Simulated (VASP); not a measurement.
The system is Re.

```xyz
2
Lattice="2.7608 0.0000 0.0000 -1.3804 2.3909 0.0000 0.0000 0.0000 4.4582" Properties=species:S:1:pos:R:3 pbc="T T T"
Re    0.0000    1.5939    1.1145
Re    1.3804    0.7970    3.3436
```

| Item | Value |
| --- | --- |
| Program | VASP 6.6.1 |
| Task | relaxation of cell and atoms |
| Functional | PBEsol |
| Potentials or basis | VASP PAW PBE potentials, release 64 (Re) |
| Cutoff | 600 eV |
| k mesh | 11 × 11 × 6 |
| Occupations | fermi-dirac, width 0.02 eV |
| Spin | no spin polarisation |

At the start: pressure -4.3 GPa; volume 14.71 Å³/atom.

Question: Where does the relaxation end?

Answer: Over 7 steps the energy falls by 2.2 meV/atom and the volume is 14.55 Å³/atom (-1.1 %); space group P6_3/mmc (No. 194, to 0.1 Å) before and after.

The path:
| step | energy change (eV) | largest force (eV/Å) | pressure (GPa) | volume (Å³) |
| --- | --- | --- | --- | --- |
| 1 | 0.0000 | 0.0000 | -4.29 | 29.43 |
| 2 | 0.0784 | 0.0000 | 20.81 | 27.78 |
| 3 | -0.0044 | 0.0000 | -0.07 | 29.11 |
| 4 | -0.0044 | 0.0000 | -0.02 | 29.11 |
| 5 | -0.0044 | 0.0000 | 0.08 | 29.10 |
| 6 | -0.0044 | 0.0000 | 0.07 | 29.10 |
| 7 | -0.0044 | 0.0000 | 0.09 | 29.10 |

Final structure:
```
CELL_PARAMETERS angstrom
2.75181 0.00000 0.00000
-1.37591 2.38314 0.00000
0.00000 0.00000 4.43763
ATOMIC_POSITIONS crystal
Re 0.33333 0.66667 0.25000
Re 0.66667 0.33333 0.75000
```

Caveat: the PAW data sets were made with another functional, which shifts forces and pressure a little.

Timing: a run of the PBEsol cell relaxation behind this (2 atoms in its input) took 54 s (wall time) on one MPI rank of AMD EPYC 9R45 (Zen 5). Command: `mpirun -np 1 vasp_std > vasp.out`. The host was shared with other jobs, which can slow a run.
